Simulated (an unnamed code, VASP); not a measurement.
# Two plane-wave programs on SnO

```
Sn O
1.0
     3.80462    0.00000    0.00000
     0.00000    3.80462    0.00000
     0.00000    0.00000    4.17990
Sn O
2 2
Direct
  0.00000 0.50000 0.24253
  0.50000 0.00000 0.75747
  0.00000 0.00000 0.00000
  0.50000 0.50000 0.00000
```

Alike in both runs: task single point; functional PBEsol; k mesh 10 × 10 × 8; occupations gaussian, width 0.15 eV; no spin polarisation.

|  | VASP | unnamed code |
| --- | --- | --- |
| version | VASP 6.6.1 | unnamed code |
| potentials or method | VASP PAW PBE potentials, release 64 (Sn_d, O) | scalar-relativistic, plane waves, PAW |
| plane-wave cutoff (eV) | 520 | 520 |
| valence electrons in the cell | 40 | 40 |

```csv
,VASP,unnamed code,unnamed code less VASP
gap on the k mesh at the Fermi level (eV),none,none,-
pressure (GPa),13.5,13.0,-0.47
"traceless stress, the component that is largest in VASP (GPa)",2.92,3.03,+0.102
rms of the force components (eV/Å),0.876,0.831,-0.0449
```

VASP's potentials were made for PBE, not for PBEsol. Atom by atom the forces differ by 0.045 eV/Å (rms over components). A gap of «none» marks a metal or a gap that the smearing closes. With one functional, cell and mesh, what is left measures potentials, basis and numerics.

How long it took:

|  | VASP | unnamed code |
| --- | --- | --- |
| wall time | not given | 13 s |
| run on | 1 core | 1 thread |
| processor | AMD EPYC 7R13 (Zen 3) | Intel Xeon Platinum 8259CL (Skylake/Cascade Lake) |
| launch command | `mpirun -np 1 vasp_std > vasp.out` | `dft run input.yaml --threads 1 --pin off --max-ram 2048MiB --backend cpu --events-out ev --progress --plain --runs-dir out` |

Each time is that of a single run on a shared host, so it is rough. A run may also have computed things that aren't shown. The unnamed code was a development build. These times show the scale of the cost.
